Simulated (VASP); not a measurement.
# Be (Pm-3m) in VASP: notebook

Be is run at these levels: LDA; tasks: relaxation of cell and atoms.

Program: VASP 6.6.1. These are calculated values, not measurements. Logs are shortened: lines on timing, memory, paths and dates and some standing lists are left out, and cuts for length are marked.

## (1) The cell of the first run

The structure is cubic, space group Pm-3m (No. 221). Conventional cell: a = 2.070 Å, b = 2.070 Å, c = 2.070 Å, α = 90.00°, β = 90.00°, γ = 90.00°. Be (site symmetry m-3m) has 6 Be at 2.07 Å within 2.7 Å.

This isn't the form of Be at room conditions, which is hcp.

## (2) Relaxation of cell and atoms, LDA

File INCAR:

```
SYSTEM = Be
PREC = Accurate
ENCUT = 600
EDIFF = 1E-7
ISMEAR = 0
SIGMA = 0.05
LREAL = .False.
LASPH = .True.
NELM = 120
ALGO = Normal
ISIF = 3
LWAVE = .False.
LCHARG = .False.
GGA = CA
IBRION = 2
NSW = 50
EDIFFG = -0.01
GGA_COMPAT = .False.
NELMIN = 4
```

File KPOINTS:

```
Automatic mesh
0
Gamma
  22 22 22
  0 0 0
```

File POSCAR:

```
Be
1.0
    2.0700000000      0.0000000000      0.0000000000
    0.0000000000      2.0700000000      0.0000000000
    0.0000000000      0.0000000000      2.0700000000
Be
1
Direct
    0.0000000000      0.0000000000      0.0000000000
```

Potentials or basis: VASP PAW LDA potentials, release 64 (Be).

Run with:

```bash
cat potpaw_LDA.64/Be/POTCAR > POTCAR
mpirun -np 1 vasp_std > vasp.out
```

OUTCAR:

```text
SYSTEM = Be
   PREC = Accurate
   ENCUT = 600
   EDIFF = 1E-7
   ISMEAR = 0
   LREAL = .False.
   LASPH = .True.
   NELM = 120
   ISIF = 3
   GGA = CA
   IBRION = 2
   NSW = 50
   EDIFFG = -0.01
   NELMIN = 4

 ion  position               nearest neighbor table
   1  0.000  0.000  0.000-

  LATTYP: Found a simple cubic cell.
 ALAT       =     2.0700000000

  Lattice vectors:

 A1 = (   2.0700000000,   0.0000000000,   0.0000000000)
 A2 = (   0.0000000000,   2.0700000000,   0.0000000000)
 A3 = (   0.0000000000,   0.0000000000,   2.0700000000)

Analysis of symmetry for initial positions (statically):
=====================================================================
 Subroutine PRICEL returns:
 Original cell was already a primitive cell.

 Routine SETGRP: Setting up the symmetry group for a
 simple cubic supercell.

 Subroutine GETGRP returns: Found 48 space group operations
 (whereof 48 operations were pure point group operations)
 out of a pool of 48 trial point group operations.

The static configuration has the point symmetry O_h .

Analysis of symmetry for dynamics (positions and initial velocities):
=====================================================================
 Subroutine PRICEL returns:
 Original cell was already a primitive cell.

 Routine SETGRP: Setting up the symmetry group for a
 simple cubic supercell.

 Subroutine GETGRP returns: Found 48 space group operations
 (whereof 48 operations were pure point group operations)
 out of a pool of 48 trial point group operations.

The dynamic configuration has the point symmetry O_h .

 Subroutine INISYM returns: Found 48 space group operations
 (whereof 48 operations are pure point group operations),
 and found     1 'primitive' translations

----------------------------------------------------------------------------------------

                                     Primitive cell

  volume of cell :       8.8697

  direct lattice vectors                    reciprocal lattice vectors
     2.070000000  0.000000000  0.000000000     0.483091787  0.000000000  0.000000000
     0.000000000  2.070000000  0.000000000     0.000000000  0.483091787  0.000000000
     0.000000000  0.000000000  2.070000000     0.000000000  0.000000000  0.483091787

  length of vectors
     2.070000000  2.070000000  2.070000000     0.483091787  0.483091787  0.483091787

  position of ions in fractional coordinates (direct lattice)
     0.000000000  0.000000000  0.000000000

  ion indices of the primitive-cell ions
   primitive index   ion index
                 1           1

----------------------------------------------------------------------------------------

 KPOINTS: Automatic mesh

Automatic generation of k-mesh.
 Grid dimensions read from file:
 generate k-points for:   22   22   22

 Generating k-lattice:

  Cartesian coordinates                     Fractional coordinates (reciprocal lattice)
     0.021958718  0.000000000  0.000000000     0.045454545  0.000000000  0.000000000
     0.000000000  0.021958718  0.000000000     0.000000000  0.045454545  0.000000000
     0.000000000  0.000000000  0.021958718     0.000000000  0.000000000  0.045454545

  Length of vectors
     0.021958718  0.021958718  0.021958718

  Shift w.r.t. Gamma in fractional coordinates (k-lattice)
     0.000000000  0.000000000  0.000000000

 Subroutine IBZKPT returns following result:
 ===========================================

 Found    364 irreducible k-points:

 Following reciprocal coordinates:
            Coordinates               Weight
  0.000000  0.000000  0.000000      1.000000
  0.045455  0.000000  0.000000      6.000000
  0.090909  0.000000  0.000000      6.000000
  0.136364  0.000000  0.000000      6.000000
  0.181818  0.000000  0.000000      6.000000
  0.227273  0.000000  0.000000      6.000000
[... 16 lines left out ...]
  0.500000  0.045455  0.000000     12.000000
  0.090909  0.090909  0.000000     12.000000
 [... further k-points ...]
   k-points           NKPTS =    364   k-points in BZ     NKDIM =    364   number of bands    NBANDS=      5
   number of dos      NEDOS =    301   number of ions     NIONS =      1
   total plane-waves  NPLWV =   5832
   dimension x,y,z NGX =    18 NGY =   18 NGZ =   18
   dimension x,y,z NGXF=    36 NGYF=   36 NGZF=   36
   ions per type =               1
   NGX,Y,Z   is equivalent  to a cutoff of  14.46, 14.46, 14.46 a.u.
   NGXF,Y,Z  is equivalent  to a cutoff of  28.91, 28.91, 28.91 a.u.
 SYSTEM =  Be
   PREC   = accura    normal or accurate (medium, high low for compatibility)
   ISTART =      0    job   : 0-new  1-cont  2-samecut
   ICHARG =      2    charge: 1-file 2-atom 10-const
   ISPIN  =      1    spin polarized calculation?
   LNONCOLLINEAR =      F non collinear calculations
   LSORBIT =      F    spin-orbit coupling
   LASPH  =      T    aspherical Exc in radial PAW
   ENCUT  =  600.0 eV  44.10 Ry    6.64 a.u.   4.13  4.13  4.13*2*pi/ulx,y,z
   NELM   =    120;   NELMIN=  4; NELMDL= -5     # of ELM steps
   EDIFF  = 0.1E-06   stopping-criterion for ELM
   LREAL  =      F    real-space projection
   EDIFFG = -.1E-01   stopping-criterion for IOM
   NSW    =     50    number of steps for IOM
   IBRION =      2    ionic relax: 0-MD 1-quasi-New 2-CG
   NFREE  =      1    steps in history (QN), initial steepest desc. (CG)
   ISIF   =      3    stress and relaxation
   ISYM   =      2    0-nonsym 1-usesym 2-fastsym
   POTIM  = 0.5000    time-step for ionic-motion
   TEBEG  =    0.0;   TEEND  =   0.0 temperature during run
   PSTRESS=    0.0 pullay stress
   NELECT =       2.0000    total number of electrons
   NUPDOWN=      -1.0000    fix difference up-down
   EMIN   =  10.00;   EMAX   =-10.00  energy-range for DOS
   EFERMI =   0.00;   METHOD = LEGACY
   ISMEAR =     0;   SIGMA  =   0.05  broadening in eV -4-tet -1-fermi 0-gaus
   EFERMI_NEDOS =   21; number of points for ismear=-14 and -15
   IALGO  =     38    algorithm
   IMIX   =      4    mixing-type and parameters
     AMIX     =   0.40;   BMIX     =  1.00
     AMIX_MAG =   1.60;   BMIX_MAG =  1.00
  volume/ion in A,a.u.               =       8.87        59.86
  Fermi-wavevector in a.u.,A,eV,Ry     =   0.996432  1.882984 13.508917  0.992877
  Thomas-Fermi vector in A             =   2.128520
   LORBIT       =      0    0 simple, 1 ext, 2 COOP (PROOUT), +10 PAW based schemes
   GGA     = CA    functional components
   LHFCALC =     F    Hartree Fock is set to
   AEXX    =    0.0000 exact exchange contribution
   IVDW    =     0    specifies the selected vdW correction
   LEPSILON=     F    determine dielectric tensor
   LRPA    =     F    only Hartree local field effects (RPA)
 conjugate gradient relaxation of ions
 non-spin polarized calculation
 Gauss-broadening in eV      SIGMA  =   0.05
  energy-cutoff  :      600.00
  volume of cell :        8.87
 maximum number of plane-waves:       305
 NGX is ok and might be reduce to    18

--------------------------------------- Ionic step        1  -------------------------------------------

 number of electron       2.0000000 magnetization

 Free energy of the ion-electron system (eV)
  ---------------------------------------------------
  ext. energy  EPLUGINS =         0.00000000
  ---------------------------------------------------
  free energy    TOTEN  =        -3.11690878 eV

  energy without entropy =       -3.11638739  energy(sigma->0) =       -3.11664808

 E-fermi :   5.7877     XC(G=0): -10.2349

 val. band max:        5.7864142140   @ k =   0.4091   0.0909   0.0000
 cond. band min:       5.7910464747   @ k =   0.5000   0.3636   0.0000
 fundamental gap:      0.0046322607
 Fermi energy:         5.7876998900

 k-point     1 :       0.0000    0.0000    0.0000
  band No.  band energies     occupation
      1      -4.6904      2.00000
      2      20.5041      0.00000
      3      20.5041      0.00000
      4      20.5041      0.00000
      5      26.6349      0.00000

 k-point     2 :       0.0455    0.0000    0.0000
  band No.  band energies     occupation
      1      -4.6367      2.00000
      2      19.6459      0.00000
      3      20.5610      0.00000
      4      20.5610      0.00000
      5      26.7044      0.00000

 k-point     3 :       0.0909    0.0000    0.0000
  band No.  band energies     occupation
      1      -4.4759      2.00000
      2      17.8645      0.00000
      3      20.7301      0.00000
      4      20.7301      0.00000
      5      26.9123      0.00000

 k-point     4 :       0.1364    0.0000    0.0000
  band No.  band energies     occupation
      1      -4.2087      2.00000
      2      15.8735      0.00000
      3      21.0078      0.00000
      4      21.0078      0.00000
      5      27.2576      0.00000
[... 243 lines left out ...]
 VOLUME and BASIS-vectors are now :
 -----------------------------------------------------------------------------
  energy-cutoff  :      600.00
  volume of cell :        9.87
      direct lattice vectors                 reciprocal lattice vectors
     2.145251917  0.000000000  0.000000000     0.466145720  0.000000000  0.000000000
    -0.000000000  2.145251917  0.000000000    -0.000000000  0.466145720  0.000000000
    -0.000000000 -0.000000000  2.145251917    -0.000000000 -0.000000000  0.466145720

 POSITION                                       TOTAL-FORCE (eV/Angst)
 -----------------------------------------------------------------------------------
      0.00000      0.00000      0.00000         0.000000      0.000000      0.000000
 -----------------------------------------------------------------------------------
    total drift:                               -0.000000      0.000000     -0.000000

  FREE ENERGIE OF THE ION-ELECTRON SYSTEM (eV)
  ---------------------------------------------------
  free  energy   TOTEN  =        -3.1452726156 eV

  energy  without entropy=       -3.1449738634  energy(sigma->0) =       -3.14512324

--------------------------------------- Ionic step        4  -------------------------------------------

 number of electron       2.0000000 magnetization

 Free energy of the ion-electron system (eV)
  ---------------------------------------------------
  ext. energy  EPLUGINS =         0.00000000
  ---------------------------------------------------
  free energy    TOTEN  =        -3.14528999 eV

  energy without entropy =       -3.14498375  energy(sigma->0) =       -3.14513687

 E-fermi :   4.9084     XC(G=0):  -9.9039

 val. band max:        4.8699249227   @ k =   0.4091   0.0909   0.0455
 cond. band min:       4.9374156769   @ k =   0.5000   0.3636   0.0000
 fundamental gap:      0.0674907542
 Fermi energy:         4.9083859807

 k-point     1 :       0.0000    0.0000    0.0000
  band No.  band energies     occupation
      1      -4.9141      2.00000
      2      18.6164      0.00000
      3      18.6164      0.00000
      4      18.6164      0.00000
      5      24.6108      0.00000

 k-point     2 :       0.0455    0.0000    0.0000
  band No.  band energies     occupation
      1      -4.8627      2.00000
      2      17.8451      0.00000
      3      18.6685      0.00000
      4      18.6685      0.00000
      5      24.6753      0.00000

 k-point     3 :       0.0909    0.0000    0.0000
  band No.  band energies     occupation
      1      -4.7086      2.00000
      2      16.2125      0.00000
      3      18.8235      0.00000
      4      18.8235      0.00000
      5      24.8687      0.00000

 k-point     4 :       0.1364    0.0000    0.0000
  band No.  band energies     occupation
      1      -4.4523      2.00000
      2      14.3654      0.00000
      3      19.0778      0.00000
      4      19.0778      0.00000
      5      25.1900      0.00000
[... 173 lines left out ...]
 VOLUME and BASIS-vectors are now :
 -----------------------------------------------------------------------------
  energy-cutoff  :      600.00
  volume of cell :        9.85
      direct lattice vectors                 reciprocal lattice vectors
     2.143409183  0.000000000  0.000000000     0.466546476  0.000000000  0.000000000
    -0.000000000  2.143409183  0.000000000    -0.000000000  0.466546476  0.000000000
    -0.000000000 -0.000000000  2.143409183    -0.000000000 -0.000000000  0.466546476

 POSITION                                       TOTAL-FORCE (eV/Angst)
 -----------------------------------------------------------------------------------
      0.00000      0.00000      0.00000         0.000000      0.000000      0.000000
 -----------------------------------------------------------------------------------
    total drift:                               -0.000000     -0.000000     -0.000000

  FREE ENERGIE OF THE ION-ELECTRON SYSTEM (eV)
  ---------------------------------------------------
  free  energy   TOTEN  =        -3.1452899876 eV

  energy  without entropy=       -3.1449837467  energy(sigma->0) =       -3.14513687

 reached required accuracy - stopping structural energy minimisation
```

Wall time 31 s (1 thread of Intel Xeon 8481C, shared host); peak memory 0.13 GiB.

What came out:

| Quantity | Value |
| --- | --- |
| Free energy | -3.1453 eV |
| Relaxed volume | 9.85 Å³/atom |
| Relaxed cell | a = 2.143 Å, b = 2.143 Å, c = 2.143 Å, α = 90.00°, β = 90.00°, γ = 90.00° |
| Space group after relaxing (to 0.1 Å) | Pm-3m (No. 221) |
| Energy gained by relaxing | 28.4 meV/atom |
| Ionic steps | 4 |
| Pressure after relaxing | 0.0 GPa |
| Band gap on the k mesh | zero (bands 1 and 2 overlap by 7.02 eV) |

The path:
| step | energy change (eV) | largest force (eV/Å) | pressure (GPa) | volume (Å³) |
| --- | --- | --- | --- | --- |
| 1 | 0.0000 | 0.0000 | 9.99 | 8.87 |
| 2 | -0.0267 | 0.0000 | 2.17 | 9.60 |
| 3 | -0.0284 | 0.0000 | -0.21 | 9.87 |
| 4 | -0.0284 | 0.0000 | 0.00 | 9.85 |

Final structure:
```yaml
crystal:
  lattice:
    - [2.14341, 0.00000, 0.00000]
    - [0.00000, 2.14341, 0.00000]
    - [0.00000, 0.00000, 2.14341]
  atoms:
    - { symbol: Be, position: [0.00000, 0.00000, 0.00000] }
```

Levels at points of the mesh, in eV from the Fermi level:
```
           k point  band 1  band 2  band 3  band 4  band 5
(0.00, 0.00, 0.00)   -9.82   13.71   13.71   13.71   19.70
(0.50, 0.00, 0.00)   -4.86   -1.66   17.41   17.41   25.25
(0.50, 0.50, 0.00)    0.59    0.59    6.82    7.56   20.45
(0.50, 0.50, 0.50)    5.36    5.36    5.36   13.57   13.57
```

## (3) Relaxation of cell and atoms, LDA

This run uses another cell than the first one, of 9.82 Å³/atom.

File INCAR:

```
SYSTEM = Be
PREC     = Accurate       ! precision mode
ENCUT    = 600            ! plane-wave cutoff, eV
EDIFF    = 1E-7           ! SCF threshold, eV
ISMEAR   = 0              ! smearing method
SIGMA    = 0.05           ! smearing width, eV
LREAL    = .FALSE.        ! projectors in reciprocal space
LASPH    = .TRUE.         ! aspherical terms in the spheres
NELM     = 120            ! most SCF steps
ALGO     = Normal         ! electronic algorithm
ISIF     = 3              ! what is computed and relaxed
LWAVE    = .FALSE.        ! write WAVECAR
LCHARG   = .FALSE.        ! write CHGCAR
IBRION   = 2              ! ionic algorithm
NSW      = 50             ! ionic steps
EDIFFG   = -0.01          ! ionic threshold
GGA_COMPAT= .FALSE.      
NELMIN   = 4
```

File KPOINTS:

```
regular mesh
0
G
  21 21 21
  0 0 0
```

File POSCAR:

```
Be
1.0
    2.1412418852      0.0000000000      0.0000000000
    0.0000000000      2.1412418852      0.0000000000
    0.0000000000      0.0000000000      2.1412418852
Be
1
Direct
    0.0000000000      0.0000000000      0.0000000000
```

Potentials or basis: VASP PAW LDA potentials, release 64 (Be).

Run with:

```bash
cat potpaw_LDA.64/Be/POTCAR > POTCAR
mpirun -np 1 vasp_std > vasp.out
```

Run time: 7.3 s. Hardware: 1 thread of Intel Xeon 8481C, shared host; peak memory 0.12 GiB.

It converged, with:

| Quantity | Value |
| --- | --- |
| Free energy | -3.1465 eV |
| Relaxed volume | 9.84 Å³/atom |
| Relaxed cell | a = 2.143 Å, b = 2.143 Å, c = 2.143 Å, α = 90.00°, β = 90.00°, γ = 90.00° |
| Space group after relaxing (to 0.1 Å) | Pm-3m (No. 221) |
| Energy gained by relaxing | 0.0 meV/atom |
| Ionic steps | 2 |
| Pressure after relaxing | 0.1 GPa |
| Band gap on the k mesh | zero (bands 1 and 2 overlap by 6.64 eV) |

Final structure:
```xyz
1
Lattice="2.1429 0.0000 0.0000 0.0000 2.1429 0.0000 0.0000 0.0000 2.1429" Properties=species:S:1:pos:R:3 pbc="T T T"
Be    0.0000    0.0000    0.0000
```

Levels at points of the mesh, in eV from the Fermi level:
| k point | band 1 | band 2 | band 3 | band 4 | band 5 |
| --- | --- | --- | --- | --- | --- |
| (0.00, 0.00, 0.00) | -9.83 | 13.72 | 13.72 | 13.72 | 19.71 |

The gap in the log of VASP goes by the Fermi energy; the results here count the filled bands.